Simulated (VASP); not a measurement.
# ZrB2 (P6/mmm) in VASP: electric field gradients with PBEsol

Aim: the electric field gradients of ZrB2 with PBEsol.

Everything below comes from runs of VASP 6.6.1. Logs are shortened: lines on timing, memory, paths and dates and some standing lists are left out, and cuts for length are marked.

### 1 The cell of the first run

The structure is hexagonal, space group P6/mmm (No. 191). Conventional cell: a = 3.170 Å, b = 3.170 Å, c = 3.533 Å, α = 90.00°, β = 90.00°, γ = 120.00°. Within 3.6 Å of Zr (site symmetry 6/mmm) lie 12 B at 2.54 Å and 8 Zr at 3.17 to 3.53 Å. Within 2.4 Å of B (site symmetry -6m2) lie 3 B at 1.83 Å.

### 2 Electric field gradients, PBEsol

INCAR

```
PREC     = Accurate       # precision mode
ENCUT    = 420            # plane-wave cutoff, eV
EDIFF    = 1E-8           # SCF threshold, eV
ISMEAR   = -1             # smearing method
SIGMA    = 0.05           # smearing width, eV
LREAL    = F              # projectors in reciprocal space
LASPH    = T              # aspherical terms in the spheres
NELM     = 120            # most SCF steps
ALGO     = Normal         # electronic algorithm
ISIF     = 2              # what is computed and relaxed
LWAVE    = F              # write WAVECAR
LCHARG   = F              # write CHGCAR
GGA      = PS             # functional
LEFG     = T            
NBANDS   = 16             # bands
GGA_COMPAT= F
```

KPOINTS

```
regular mesh
0
Gamma
  12 12 9
```

POSCAR

```
ZrB2
1.0
    3.1700000000      0.0000000000      0.0000000000
   -1.5850000000      2.7453005300      0.0000000000
    0.0000000000      0.0000000000      3.5330000000
Zr B
1 2
Direct
    0.0000000000      0.0000000000      0.0000000000
    0.3333333333      0.6666666667      0.5000000000
    0.6666666667      0.3333333333      0.5000000000
```

Potentials or basis: VASP PAW PBE potentials, release 64 (Zr_sv, B).

Started as:

```sh
$ cat potpaw_PBE.64/Zr_sv/POTCAR potpaw_PBE.64/B/POTCAR > POTCAR
$ mpirun -np 1 vasp_std > vasp.out
```

OUTCAR:

```text
PREC = Accurate
   ENCUT = 420
   EDIFF = 1E-8
   ISMEAR = -1
   LREAL = F
   LASPH = T
   NELM = 120
   ISIF = 2
   GGA = PS

 ion  position               nearest neighbor table
   1  0.000  0.000  0.000-   2 2.54   3 2.54   2 2.54   3 2.54   3 2.54   3 2.54   2 2.54   2 2.54
                             3 2.54   3 2.54   2 2.54   2 2.54
   2  0.333  0.667  0.500-   3 1.83   3 1.83   3 1.83   1 2.54   1 2.54   1 2.54   1 2.54   1 2.54
                             1 2.54
   3  0.667  0.333  0.500-   2 1.83   2 1.83   2 1.83   1 2.54   1 2.54   1 2.54   1 2.54   1 2.54
                             1 2.54

  LATTYP: Found a hexagonal cell.
 ALAT       =     3.1700000000
 C/A-ratio  =     1.1145110410

  Lattice vectors:

 A1 = (   3.1700000000,   0.0000000000,   0.0000000000)
 A2 = (  -1.5850000000,   2.7453005300,   0.0000000000)
 A3 = (   0.0000000000,   0.0000000000,   3.5330000000)

Analysis of symmetry for initial positions (statically):
=====================================================================
 Subroutine PRICEL returns:
 Original cell was already a primitive cell.

 Routine SETGRP: Setting up the symmetry group for a
 hexagonal supercell.

 Subroutine GETGRP returns: Found 24 space group operations
 (whereof 24 operations were pure point group operations)
 out of a pool of 24 trial point group operations.

The static configuration has the point symmetry D_6h.

Analysis of symmetry for dynamics (positions and initial velocities):
=====================================================================
 Subroutine PRICEL returns:
 Original cell was already a primitive cell.

 Routine SETGRP: Setting up the symmetry group for a
 hexagonal supercell.

 Subroutine GETGRP returns: Found 24 space group operations
 (whereof 24 operations were pure point group operations)
 out of a pool of 24 trial point group operations.

The dynamic configuration has the point symmetry D_6h.

 Subroutine INISYM returns: Found 24 space group operations
 (whereof 24 operations are pure point group operations),
 and found     1 'primitive' translations

[... 138 lines left out ...]
  ext. energy  EPLUGINS =         0.00000000
  ---------------------------------------------------
  free energy    TOTEN  =       -26.39945649 eV

  energy without entropy =      -26.39747179  energy(sigma->0) =      -26.39846414

 E-fermi :  10.4980     XC(G=0): -12.5379

 val. band max:       10.3454357433   @ k =   0.0833   0.0833   0.3333
 cond. band min:      10.4986394893   @ k =   0.1667   0.1667   0.1111
 fundamental gap:      0.1532037460
 Fermi energy:        10.4980291577

 k-point     1 :       0.0000    0.0000    0.0000
  band No.  band energies     occupation
      1     -38.0787      2.00000
      2     -16.3054      2.00000
      3     -15.7400      2.00000
      4     -15.7400      2.00000
      5      -2.2695      2.00000
      6       7.8055      2.00000
[... 433 lines left out ...]
      3     -16.2113      2.00000
      4     -15.8993      2.00000
      5      -0.2092      2.00000
      6       3.9881      2.00000
[... 8 lines left out ...]
     15      18.1227      0.00000
     16      21.0227      0.00000

 [... further k-points ...]

------------------------ aborting loop because EDIFF is reached ----------------------------------------

  FORCE on cell =-STRESS in cart. coord.  units (eV):
  Direction    XX          YY          ZZ          XY          YZ          ZX
  --------------------------------------------------------------------------------------
  -------------------------------------------------------------------------------------
  Total       -0.6979517     -0.6979517     -0.7690703      0.0000000      0.0000000      0.0000000
  in kB      -36.3699869    -36.3699869    -40.0759518      0.0000000      0.0000000      0.0000000
  external PRESSURE =     -37.6053085 kB  Pullay stress =       0.0000000 kB

 VOLUME and BASIS-vectors are now :
 -----------------------------------------------------------------------------
  energy-cutoff  :      420.00
  volume of cell :       30.75
      direct lattice vectors                 reciprocal lattice vectors
     3.170000000  0.000000000  0.000000000     0.315457413  0.182129422  0.000000000
    -1.585000000  2.745300530  0.000000000     0.000000000  0.364258845  0.000000000
     0.000000000  0.000000000  3.533000000     0.000000000  0.000000000  0.283045570

 POSITION                                       TOTAL-FORCE (eV/Angst)
 -----------------------------------------------------------------------------------
      0.00000      0.00000      0.00000         0.000000      0.000000      0.000000
     -0.00000      1.83020      1.76650         0.000000     -0.000000      0.000000
      1.58500      0.91510      1.76650        -0.000000      0.000000      0.000000
 -----------------------------------------------------------------------------------
    total drift:                               -0.000000      0.000000      0.000000

  FREE ENERGIE OF THE ION-ELECTRON SYSTEM (eV)
  ---------------------------------------------------
  free  energy   TOTEN  =       -26.3994564915 eV

  energy  without entropy=      -26.3974717922  energy(sigma->0) =      -26.39846414

 Electric field gradients (V/A^2)
---------------------------------------------------------------------
 ion       V_xx      V_yy      V_zz      V_xy      V_xz      V_yz
---------------------------------------------------------------------
   1     -21.761   -21.761    43.523    -0.000    -0.000     0.000
   2      -0.913    -0.913     1.826    -0.000     0.000    -0.000
   3      -0.913    -0.913     1.826    -0.000     0.000    -0.000
---------------------------------------------------------------------

 Electric field gradients after diagonalization (V/A^2)
 (convention: |V_zz| > |V_xx| > |V_yy|)
----------------------------------------------------------------------
 ion       V_xx      V_yy      V_zz     asymmetry (V_yy - V_xx)/ V_zz
----------------------------------------------------------------------
   1     -21.761   -21.761    43.523       0.000
   2      -0.913    -0.913     1.826       0.000
   3      -0.913    -0.913     1.826       0.000
----------------------------------------------------------------------

           NMR quadrupolar parameters

 Cq : quadrupolar parameter    Cq=e*Q*V_zz/h
 eta: asymmetry parameters     (V_yy - V_xx)/ V_zz
 Q  : nuclear electric quadrupole moment in mb (millibarn)
----------------------------------------------------------------------
 ion       Cq(MHz)       eta       Q (mb)
----------------------------------------------------------------------
   1       0.105       0.000       1.000
   2       0.004       0.000       1.000
   3       0.004       0.000       1.000
----------------------------------------------------------------------
```

OSZICAR:

```text
N       E                     dE             d eps       ncg     rms          rms(c)
DAV:   1     0.829577406683E+02    0.82958E+02   -0.85103E+03  3048   0.953E+02
DAV:   2    -0.257378734394E+02   -0.10870E+03   -0.10498E+03  4024   0.264E+02
DAV:   3    -0.289140812330E+02   -0.31762E+01   -0.31652E+01  4536   0.382E+01
DAV:   4    -0.289524167203E+02   -0.38335E-01   -0.38324E-01  3768   0.406E+00
DAV:   5    -0.289534228512E+02   -0.10061E-02   -0.10061E-02  4488   0.412E-01    0.222E+01
DAV:   6    -0.264572817515E+02    0.24961E+01   -0.54425E+00  3984   0.156E+01    0.911E+00
DAV:   7    -0.264037523023E+02    0.53529E-01   -0.59008E-01  4168   0.480E+00    0.326E+00
DAV:   8    -0.264037653443E+02   -0.13042E-04   -0.96920E-02  3672   0.245E+00    0.415E-01
DAV:   9    -0.263998590060E+02    0.39063E-02   -0.20558E-02  3800   0.105E+00    0.212E-01
DAV:  10    -0.263994517538E+02    0.40725E-03   -0.19225E-03  3624   0.393E-01    0.343E-02
DAV:  11    -0.263994585589E+02   -0.68051E-05   -0.62610E-05  3840   0.717E-02    0.986E-03
DAV:  12    -0.263994568059E+02    0.17530E-05   -0.29387E-06  3808   0.147E-02    0.679E-03
DAV:  13    -0.263994564825E+02    0.32345E-06   -0.51278E-07  4384   0.617E-03    0.135E-03
DAV:  14    -0.263994564915E+02   -0.90861E-08   -0.24385E-08  3392   0.129E-03
   1 F= -.26399456E+02 E0= -.26398464E+02  d E =-.198470E-02
```

stdout:

```text
POSCAR found type information on POSCAR ZrB
 POSCAR found :  2 types and       3 ions
 scaLAPACK will be used
 -----------------------------------------------------------------------------
|                                                                             |
|                                                                             |
|     You enforced a specific xc type in the INCAR file but a different       |
|     I HOPE YOU KNOW WHAT YOU ARE DOING!                                     |
|                                                                             |
 -----------------------------------------------------------------------------

 LDA part: xc-table for (Slater+PW92), standard interpolation
 POSCAR, INCAR and KPOINTS ok, starting setup
 FFT: planning ... GRIDC
 FFT: planning ... GRID_SOFT
 FFT: planning ... GRID
 WAVECAR not read
 entering main loop
ion   1

ion   2

ion   3
```

Wall time 21 s (1 thread of Intel Xeon 8481C, shared host); peak memory 0.16 GiB.

Results:

| Quantity | Value |
| --- | --- |
| Free energy | -26.3995 eV |
| Pressure | -3.8 GPa |
| Band gap on the k mesh | zero (bands 9 and 10 overlap by 1.29 eV) |
| Largest electric field gradient by atom | Zr +43.5; B +1.8 V/Å² |

Stress tensor (GPa, compression positive):
```
-3.64  0.00  0.00
 0.00 -3.64  0.00
 0.00  0.00 -4.01
```

Levels at points of the mesh, in eV from the Fermi level:
| k point | band 7 | band 8 | band 9 | band 10 | band 11 | band 12 |
| --- | --- | --- | --- | --- | --- | --- |
| (0.00, 0.00, 0.00) | -2.69 | -2.69 | -2.39 | 3.32 | 3.32 | 4.13 |
| (0.50, 0.00, 0.00) | -3.97 | -3.11 | -2.78 | 2.18 | 2.22 | 4.87 |

Electric field gradients, principal values (V/Å²):
```tsv
atom	least	middle	greatest (by size)
1 Zr	-21.761	-21.761	43.523
2 B	-0.913	-0.913	1.826
3 B	-0.913	-0.913	1.826
```

Caveat: the cell stands under tension; without QUAD_EFG the Cq values of the log hold for a quadrupole moment of 1 mb, not for the nuclei; the PAW data sets were made with another functional, which shifts forces and pressure a little.

The gap in the log of VASP goes by the Fermi energy; the results here count the filled bands.